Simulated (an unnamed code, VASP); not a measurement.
**One calculation of P, two programs**

```xyz
1
Lattice="4.2729 0.0000 0.0000 0.0000 4.2729 0.0000 0.0000 0.0000 4.5093" Properties=species:S:1:pos:R:3 pbc="T T T"
P     0.0000    0.0000    0.0000
```

Change from the starting cell: strain +0.000 along x and y, +0.030 along z, atoms carried along.

Alike in both runs: task single point; functional r2SCAN; k mesh 12 × 12 × 12; occupations gaussian, width 0.15 eV; no spin polarisation.

|  | VASP | unnamed code |
| --- | --- | --- |
| version | VASP 6.6.1 | unnamed code |
| potentials or method | VASP PAW PBE potentials, release 64 (P) | scalar-relativistic, plane waves, PAW |
| plane-wave cutoff (eV) | 520 | 500 |
| valence electrons in the cell | 5 | 5 |

|  | VASP | unnamed code | unnamed code less VASP |
| --- | --- | --- | --- |
| gap on the k mesh at the Fermi level (eV) | none | none | - |
| pressure (GPa) | -3.7 | -3.7 | 0.00 |
| traceless stress, the component that is largest in VASP (GPa) | 0.58 | 0.58 | +0.001 |

VASP's potentials were made for PBE, not for r2SCAN. A gap of «none» marks a metal or a gap that the smearing closes.

Time and hardware:

|  | VASP | unnamed code |
| --- | --- | --- |
| wall time | not given | 19 s |
| run on | 1 core | 1 thread |
| processor | virtual AMD Turin | Intel Xeon Platinum 8259CL (Skylake/Cascade Lake) |
| launch command | `mpirun -np 1 vasp_std > vasp.out` | `dft run input.yaml --threads 1 --pin off --max-ram 2560MiB --backend cpu --events-out ev --progress --plain --runs-dir out` |

Each run was timed once on a host shared with other jobs, which can slow it. A time includes anything else that the run computed. The unnamed code was a development build.
